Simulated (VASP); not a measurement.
Runs of VASP 6.6.1 on InP. The structure is that of space group F-43m (No. 216), or close to it. The cells are those of the table. 

| cell | gap on the mesh (eV) | pressure (GPa) |
| --- | --- | --- |
| a = 4.128 Å, angles 60.0°, 2 atoms | (a) | (c) |
| a = 4.171 Å, angles 60.0°, 2 atoms | 0.61 | 1.9 |
| a = 4.214 Å, angles 60.0°, 2 atoms | 0.44 | -0.1 |
| a = 4.337 Å, angles 60.0°, 2 atoms | none | (b) |

Alike in all rows: task single point; level PBE; potentials or basis VASP PAW PBE potentials, release 64 (In_d, P); no spin polarisation; k mesh 10 × 10 × 10; cutoff (eV) 500; smearing gaussian 0.02 eV.

Estimate the missing entries.

(a) 0.78; (b) -4.2; (c) 4.2.

Caveats: semilocal functionals underestimate gaps, and a narrow one can read as zero; spin-orbit coupling is left out, which moves the levels of the heavy elements; the cell stands under pressure (at least some runs); the cell stands under tension (at least some runs).

A k mesh can miss the band edges, and the runs leave out spin-orbit coupling on In.

A gap of «none» marks levels without a gap at the run's occupations.

Time and hardware: 4 timed runs behind this (PBE single point; inputs of 2 atoms) took 38 to 41 s of wall time each, on one MPI rank of Intel Xeon 8481C. Launch command: `mpirun -np 1 vasp_std > vasp.out`. The hosts were shared with other jobs.
